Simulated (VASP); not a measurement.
# H8C20F in VASP: single point with LDA

Aim: the single point of H8C20F with LDA.

All numbers are computed with VASP 6.6.1; they aren't measurements. Logs are shortened: lines on timing, memory, paths and dates and some standing lists are left out, and cuts for length are marked.

### Step 1. The cell of the first run

The cell holds a slab with vacuum, 58 atoms: a = 5.049 Å, b = 10.097 Å, c = 17.165 Å, α = 90.00°, β = 90.00°, γ = 90.00°.

### Step 2. Single point, LDA

The input, INCAR:

```
PREC = Accurate
ENCUT = 520
EDIFF = 1E-6
ISMEAR = -1
SIGMA = 0.05
LREAL = Auto
LASPH = T
NELM = 60
ALGO = Normal
ISIF = 2
LWAVE = F
LCHARG = F
GGA = CA
NBANDS = 130
```

The input, KPOINTS:

```
regular mesh
0
Gamma
  3 2 1
```

The input, POSCAR:

```
H8C20F
1.0
    5.0487420000      0.0000000000      0.0000000000
    0.0000000000     10.0974850000      0.0000000000
    0.0000000000      0.0000000000     17.1647000000
H C F
16 40 2
Direct
    0.4277868800      0.0000000000      0.0582591000
    0.0722131600      0.0000000000      0.0582591000
    0.9277869200      0.0000000000      0.0582591000
    0.5722132000      0.0000000000      0.0582591000
    0.4277868800      0.2500000000      0.0582591000
    0.0722131600      0.2500000000      0.0582591000
    0.9277869200      0.2500000000      0.0582591000
    0.5722132000      0.2500000000      0.0582591000
    0.4277868800      0.4999999900      0.0582591000
    0.0722131600      0.4999999900      0.0582591000
    0.9277869200      0.4999999900      0.0582591000
    0.5722132000      0.4999999900      0.0582591000
    0.4277868800      0.7499999900      0.0582591000
    0.0722131600      0.7499999900      0.0582591000
    0.9277869200      0.7499999900      0.0582591000
    0.5722132000      0.7499999900      0.0582591000
    0.2500000200      0.0000000000      0.0952361500
    0.7500000600      0.0000000000      0.0952361500
    0.2500000200      0.2500000000      0.0952361500
    0.7500000600      0.2500000000      0.0952361500
    0.2500000200      0.4999999900      0.0952361500
    0.7500000600      0.4999999900      0.0952361500
    0.2500000200      0.7499999900      0.0952361500
    0.7500000600      0.7499999900      0.0952361500
    0.2500000200      0.1250000000      0.1472324000
    0.7500000600      0.1250000000      0.1472324000
    0.2500000200      0.3749999900      0.1472324000
    0.7500000600      0.3749999900      0.1472324000
    0.2500000200      0.6249999900      0.1472324000
    0.7500000600      0.6249999900      0.1472324000
    0.2500000200      0.8749999900      0.1472324000
    0.7500000600      0.8749999900      0.1472324000
    0.0000017107      0.1252206092      0.1931734121
    0.5000070423      0.1252227916      0.1931734560
    0.0000034203      0.3745372423      0.2035024884
    0.4999877445      0.3745444079      0.2035000918
    0.0000064440      0.6227856311      0.1943756090
    0.4999953612      0.6227950083      0.1943714027
   -0.0000139449      0.8762401433      0.2035246123
    0.5000052870      0.8762420104      0.2035220302
   -0.0000023590      0.0093517726      0.2523434988
    0.5000068601      0.0093493068      0.2523430209
    0.0000087862      0.2412969003      0.2525163852
    0.5000120891      0.2413006890      0.2525187031
   -0.0000084151      0.5070554639      0.2508927625
    0.4999925786      0.5070633485      0.2508876987
   -0.0000163127      0.7462923547      0.2530884838
    0.5000256938      0.7462785759      0.2530736871
    0.2500049362      0.0569440159      0.2916637602
    0.7499998813      0.0569347088      0.2916631475
    0.2500116787      0.1932542175      0.2916389807
    0.7500028335      0.1932457862      0.2916498198
    0.2499917674      0.5472750787      0.2971698651
    0.7499954855      0.5472542731      0.2971764494
    0.2500005009      0.7029375702      0.2904229376
    0.7499984758      0.7029369957      0.2904624402
    0.2500125798      0.4979708701      0.3707436188
   -0.2499993288      0.4979082624      0.3707463341
```

Potentials or basis: VASP PAW LDA potentials, release 64 (H, C, F).

Launch:

```sh
cat potpaw_LDA.64/H/POTCAR potpaw_LDA.64/C/POTCAR potpaw_LDA.64/F/POTCAR > POTCAR
mpirun -np 1 vasp_std > vasp.out
```

OUTCAR:

```text
PREC = Accurate
   ENCUT = 520
   EDIFF = 1E-6
   ISMEAR = -1
   LREAL = Auto
   LASPH = T
   NELM = 60
   ISIF = 2
   GGA = CA

 ion  position               nearest neighbor table
   1  0.428  0.000  0.058-   4 0.73  17 1.10
   2  0.072  0.000  0.058-   3 0.73  17 1.10
   3  0.928  0.000  0.058-   2 0.73  18 1.10
   4  0.572  0.000  0.058-   1 0.73  18 1.10
   5  0.428  0.250  0.058-   8 0.73  19 1.10
   6  0.072  0.250  0.058-   7 0.73  19 1.10
[... 8 lines left out ...]
  15  0.928  0.750  0.058-  14 0.73  24 1.10
  16  0.572  0.750  0.058-  13 0.73  24 1.10
  17  0.250  0.000  0.095-   1 1.10   2 1.10  25 1.55  31 1.55
  18  0.750  0.000  0.095-   4 1.10   3 1.10  26 1.55  32 1.55
  19  0.250  0.250  0.095-   5 1.10   6 1.10  27 1.55  25 1.55
  20  0.750  0.250  0.095-   8 1.10   7 1.10  28 1.55  26 1.55
  21  0.250  0.500  0.095-   9 1.10  10 1.10  27 1.55  29 1.55
  22  0.750  0.500  0.095-  12 1.10  11 1.10  28 1.55  30 1.55
[... 24 lines left out ...]
  47  1.000  0.746  0.253-  55 1.48  56 1.48  39 1.56  37 1.60
  48  0.500  0.746  0.253-  55 1.48  56 1.48  40 1.56  38 1.60
  49  0.250  0.057  0.292-  51 1.38  42 1.51  41 1.51
  50  0.750  0.057  0.292-  52 1.38  42 1.51  41 1.51
  51  0.250  0.193  0.292-  49 1.38  44 1.51  43 1.51
  52  0.750  0.193  0.292-  50 1.38  44 1.51  43 1.51
  53  0.250  0.547  0.297-  57 1.36  45 1.55  46 1.55  55 1.58
  54  0.750  0.547  0.297-  58 1.36  45 1.55  46 1.55  56 1.58
  55  0.250  0.703  0.290-  47 1.48  48 1.48  53 1.58
  56  0.750  0.703  0.290-  47 1.48  48 1.48  54 1.58
  57  0.250  0.498  0.371-  53 1.36
  58  0.750  0.498  0.371-  54 1.36

  LATTYP: Found a simple orthorhombic cell.
 ALAT       =     5.0487420000
 B/A-ratio  =     2.0000001981
 C/A-ratio  =     3.3997974149

  Lattice vectors:

 A1 = (   5.0487420000,   0.0000000000,   0.0000000000)
 A2 = (   0.0000000000,  10.0974850000,   0.0000000000)
 A3 = (   0.0000000000,   0.0000000000,  17.1647000000)

Analysis of symmetry for initial positions (statically):
=====================================================================
 Subroutine PRICEL returns:
 Original cell was already a primitive cell.

 Routine SETGRP: Setting up the symmetry group for a
 simple orthorhombic supercell.

 Subroutine GETGRP returns: Found  1 space group operations
 (whereof  1 operations were pure point group operations)
 out of a pool of  8 trial point group operations.

The static configuration has the point symmetry C_1 .

Analysis of symmetry for dynamics (positions and initial velocities):
=====================================================================
 Subroutine PRICEL returns:
 Original cell was already a primitive cell.

 Routine SETGRP: Setting up the symmetry group for a
 simple orthorhombic supercell.

 Subroutine GETGRP returns: Found  1 space group operations
 (whereof  1 operations were pure point group operations)
 out of a pool of  8 trial point group operations.

The dynamic configuration has the point symmetry C_1 .

 Subroutine INISYM returns: Found  1 space group operations
 (whereof  1 operations are pure point group operations),
 and found     1 'primitive' translations

----------------------------------------------------------------------------------------

                                     Primitive cell

  volume of cell :     875.0495

  direct lattice vectors                    reciprocal lattice vectors
     5.048742000  0.000000000  0.000000000     0.198069143  0.000000000  0.000000000
     0.000000000 10.097485000  0.000000000     0.000000000  0.099034562  0.000000000
     0.000000000  0.000000000 17.164700000     0.000000000  0.000000000  0.058259102

  length of vectors
     5.048742000 10.097485000 17.164700000     0.198069143  0.099034562  0.058259102

  position of ions in fractional coordinates (direct lattice)
     0.427786880  0.000000000  0.058259100
     0.072213160  0.000000000  0.058259100
     0.927786920  0.000000000  0.058259100
     0.572213200  0.000000000  0.058259100
     0.427786880  0.250000000  0.058259100
     0.072213160  0.250000000  0.058259100
[... 50 lines left out ...]
     0.250012580  0.497970870  0.370743619
     0.750000671  0.497908262  0.370746334

  ion indices of the primitive-cell ions
   primitive index   ion index
                 1           1
                 2           2
                 3           3
                 4           4
                 5           5
                 6           6
[... 50 lines left out ...]
                57          57
                58          58

----------------------------------------------------------------------------------------

 KPOINTS: regular mesh

Automatic generation of k-mesh.
 Grid dimensions read from file:
 generate k-points for:    3    2    1

 Generating k-lattice:

  Cartesian coordinates                     Fractional coordinates (reciprocal lattice)
     0.066023048  0.000000000  0.000000000     0.333333333  0.000000000  0.000000000
     0.000000000  0.049517281  0.000000000     0.000000000  0.500000000  0.000000000
     0.000000000  0.000000000  0.058259102     0.000000000  0.000000000  1.000000000

  Length of vectors
     0.066023048  0.049517281  0.058259102

  Shift w.r.t. Gamma in fractional coordinates (k-lattice)
     0.000000000  0.000000000  0.000000000

 Subroutine IBZKPT returns following result:
 ===========================================

 Found      4 irreducible k-points:

 Following reciprocal coordinates:
            Coordinates               Weight
  0.000000  0.000000  0.000000      1.000000
  0.333333  0.000000  0.000000      2.000000
  0.000000  0.500000  0.000000      1.000000
  0.333333  0.500000  0.000000      2.000000
   k-points           NKPTS =      4   k-points in BZ     NKDIM =      4   number of bands    NBANDS=    130
   number of dos      NEDOS =    301   number of ions     NIONS =     58
   total plane-waves  NPLWV = 409600
   dimension x,y,z NGX =    40 NGY =   80 NGZ =  128
   dimension x,y,z NGXF=    80 NGYF=  160 NGZF=  256
   ions per type =              16  40   2
   NGX,Y,Z   is equivalent  to a cutoff of  13.17, 13.17, 12.40 a.u.
   NGXF,Y,Z  is equivalent  to a cutoff of  26.34, 26.34, 24.79 a.u.
 SYSTEM =  unknown system
   PREC   = accura    normal or accurate (medium, high low for compatibility)
   ISTART =      0    job   : 0-new  1-cont  2-samecut
   ICHARG =      2    charge: 1-file 2-atom 10-const
   ISPIN  =      1    spin polarized calculation?
   LNONCOLLINEAR =      F non collinear calculations
   LSORBIT =      F    spin-orbit coupling
   LASPH  =      T    aspherical Exc in radial PAW
   ENCUT  =  520.0 eV  38.22 Ry    6.18 a.u.   9.39 18.77 31.91*2*pi/ulx,y,z
   NELM   =     60;   NELMIN=  2; NELMDL= -5     # of ELM steps
   EDIFF  = 0.1E-05   stopping-criterion for ELM
   LREAL  =      T    real-space projection
   EDIFFG = 0.1E-04   stopping-criterion for IOM
   NSW    =      0    number of steps for IOM
[... 5 lines left out ...]
   TEBEG  =    0.0;   TEEND  =   0.0 temperature during run
   PSTRESS=    0.0 pullay stress
   NELECT =     190.0000    total number of electrons
   NUPDOWN=      -1.0000    fix difference up-down
   EMIN   =  10.00;   EMAX   =-10.00  energy-range for DOS
   EFERMI =   0.00;   METHOD = LEGACY
   ISMEAR =    -1;   SIGMA  =   0.05  broadening in eV -4-tet -1-fermi 0-gaus
   EFERMI_NEDOS =   21; number of points for ismear=-14 and -15
   IALGO  =     38    algorithm
   IMIX   =      4    mixing-type and parameters
     AMIX     =   0.40;   BMIX     =  1.00
     AMIX_MAG =   1.60;   BMIX_MAG =  1.00
  volume/ion in A,a.u.               =      15.09       101.81
  Fermi-wavevector in a.u.,A,eV,Ry     =   0.983970  1.859434 13.173118  0.968197
  Thomas-Fermi vector in A             =   2.115168
   LORBIT       =      0    0 simple, 1 ext, 2 COOP (PROOUT), +10 PAW based schemes
   GGA     = CA    functional components
   LHFCALC =     F    Hartree Fock is set to
   AEXX    =    0.0000 exact exchange contribution
   IVDW    =     0    specifies the selected vdW correction
   LEPSILON=     F    determine dielectric tensor
   LRPA    =     F    only Hartree local field effects (RPA)
 non-spin polarized calculation
  energy-cutoff  :      520.00
  volume of cell :      875.05
 maximum number of plane-waves:     23593
 NGX is ok and might be reduce to    40

 number of electron     190.0000003 magnetization

 Free energy of the ion-electron system (eV)
  ---------------------------------------------------
  ext. energy  EPLUGINS =         0.00000000
  ---------------------------------------------------
  free energy    TOTEN  =      -430.53207315 eV

  energy without entropy =     -430.52861967  energy(sigma->0) =     -430.53034641

 E-fermi :   0.2018     XC(G=0):  -5.1374

 val. band max:       -0.0624750403   @ k =   0.3333   0.0000   0.0000
 cond. band min:       0.4360038437   @ k =   0.0000   0.5000   0.0000
 fundamental gap:      0.4984788840
 Fermi energy:         0.2017664022

 k-point     1 :       0.0000    0.0000    0.0000
  band No.  band energies     occupation
      1     -25.9986      2.00000
      2     -25.4421      2.00000
      3     -21.5204      2.00000
      4     -21.0292      2.00000
      5     -19.4977      2.00000
      6     -19.1417      2.00000
[... 99 lines left out ...]
    106       3.7840      0.00000
    107       3.9499      0.00000

 k-point     2 :       0.3333    0.0000    0.0000
  band No.  band energies     occupation
      1     -25.8663      2.00000
      2     -25.5884      2.00000
      3     -21.0169      2.00000
      4     -20.5317      2.00000
      5     -19.5239      2.00000
      6     -19.0543      2.00000
[... 99 lines left out ...]
    106       4.5095      0.00000
    107       4.7614      0.00000

 k-point     3 :       0.0000    0.5000    0.0000
  band No.  band energies     occupation
      1     -25.9986      2.00000
      2     -25.4421      2.00000
      3     -21.3606      2.00000
      4     -21.2807      2.00000
      5     -19.2220      2.00000
      6     -19.0524      2.00000
[... 99 lines left out ...]
    106       4.0885      0.00000
    107       4.1437      0.00000

 k-point     4 :       0.3333    0.5000    0.0000
  band No.  band energies     occupation
      1     -25.8663      2.00000
      2     -25.5884      2.00000
      3     -20.8550      2.00000
      4     -20.7837      2.00000
      5     -19.3551      2.00000
      6     -19.3092      2.00000
[... 99 lines left out ...]
    106       4.5980      0.00000
    107       4.7828      0.00000
 [bands above 107 left out]

------------------------ aborting loop because EDIFF is reached ----------------------------------------

  FORCE on cell =-STRESS in cart. coord.  units (eV):
  Direction    XX          YY          ZZ          XY          YZ          ZX
  --------------------------------------------------------------------------------------
  -------------------------------------------------------------------------------------
  Total      134.4881564    -28.4898394     -9.7424394     -0.0018710     -0.4231296     -0.0009841
  in kB      246.2419324    -52.1636498    -17.8379804     -0.0034258     -0.7747318     -0.0018018
  external PRESSURE =      58.7467674 kB  Pullay stress =       0.0000000 kB

 VOLUME and BASIS-vectors are now :
 -----------------------------------------------------------------------------
  energy-cutoff  :      520.00
  volume of cell :      875.05
      direct lattice vectors                 reciprocal lattice vectors
     5.048742000  0.000000000  0.000000000     0.198069143  0.000000000  0.000000000
     0.000000000 10.097485000  0.000000000     0.000000000  0.099034562  0.000000000
     0.000000000  0.000000000 17.164700000     0.000000000  0.000000000  0.058259102

 POSITION                                       TOTAL-FORCE (eV/Angst)
 -----------------------------------------------------------------------------------
      2.15979      0.00000      1.00000        -8.940858     -0.050211      0.052925
      0.36459      0.00000      1.00000         8.940867     -0.050142      0.052907
      4.68416      0.00000      1.00000        -8.940946     -0.050107      0.052872
      2.88896      0.00000      1.00000         8.940904     -0.050188      0.052913
      2.15979      2.52437      1.00000        -8.930091      0.045818      0.046361
      0.36459      2.52437      1.00000         8.930121      0.045844      0.046356
[... 50 lines left out ...]
      1.26225      5.02825      6.36370        -0.000125     -0.165848      0.435668
      3.78656      5.02762      6.36375        -0.000253     -0.164768      0.433224
 -----------------------------------------------------------------------------------
    total drift:                                0.000290      0.042263     -0.080584

  FREE ENERGIE OF THE ION-ELECTRON SYSTEM (eV)
  ---------------------------------------------------
  free  energy   TOTEN  =      -430.5320731489 eV

  energy  without entropy=     -430.5286196659  energy(sigma->0) =     -430.53034641
```

It took 23 min on 1 thread of AMD EPYC 7R43 (Zen 3), shared host; peak memory 0.75 GiB.

What came out:

* Free energy: -430.5321 eV
* Largest force: 8.958 eV/Å
* Band gap on the k mesh: 0.50 eV

Forces in eV/Å, atoms in the order of the input:
```
H   -8.941 -0.050  0.053
H    8.941 -0.050  0.053
H   -8.941 -0.050  0.053
H    8.941 -0.050  0.053
H   -8.930  0.046  0.046
H    8.930  0.046  0.046
H   -8.930  0.046  0.046
H    8.930  0.046  0.046
H   -8.882 -0.046  0.019
H    8.882 -0.046  0.019
H   -8.882 -0.046  0.019
H    8.882 -0.046  0.019
H   -8.957  0.039  0.071
H    8.957  0.039  0.071
H   -8.957  0.039  0.071
H    8.957  0.039  0.071
C    0.000 -0.187  1.279
C    0.000 -0.187  1.279
C    0.000  0.208  1.274
C    0.000  0.208  1.274
C    0.000 -0.160  1.562
C    0.001 -0.160  1.562
C    0.000  0.144  1.500
C    0.000  0.143  1.500
C    0.001  0.039 -4.096
C    0.001  0.039 -4.097
C    0.000 -0.253  0.573
C    0.000 -0.253  0.573
C    0.000 -0.018 -3.432
C    0.001 -0.017 -3.431
C    0.000  0.244  0.647
C    0.000  0.245  0.646
C   -0.001 -0.001 -0.013
C   -0.001 -0.001 -0.013
C   -0.001 -0.027  0.024
C    0.003 -0.031  0.026
C   -0.003  0.023  0.001
C    0.002  0.022  0.001
C    0.002  0.000  0.006
C    0.000 -0.002  0.006
C    0.001 -0.051  0.008
C   -0.001 -0.050  0.008
C   -0.002  0.067  0.007
C   -0.001  0.067  0.006
C    0.001 -0.033 -0.002
C    0.000 -0.035  0.000
C    0.001  0.053  0.003
C   -0.003  0.055  0.004
C    0.000 -0.062  0.069
C    0.001 -0.060  0.069
C   -0.001  0.056  0.066
C    0.001  0.058  0.062
C    0.001  0.144 -0.353
C    0.000  0.147 -0.351
C    0.000  0.000  0.067
C    0.001  0.001  0.060
F    0.000 -0.166  0.436
F    0.000 -0.165  0.433
```

Levels at points of the mesh, in eV from the valence-band top:
```csv
k point,band 92,band 93,band 94,band 95,band 96,band 97,band 98,band 99
"(0.00, 0.00, 0.00)",-0.47,-0.32,-0.23,-0.15,0.51,1.00,1.80,2.34
"(0.00, 0.50, 0.00)",-0.57,-0.35,-0.20,-0.18,0.50,1.00,1.85,2.54
```

Caveat: there is no dipole correction, which matters where the two faces differ.
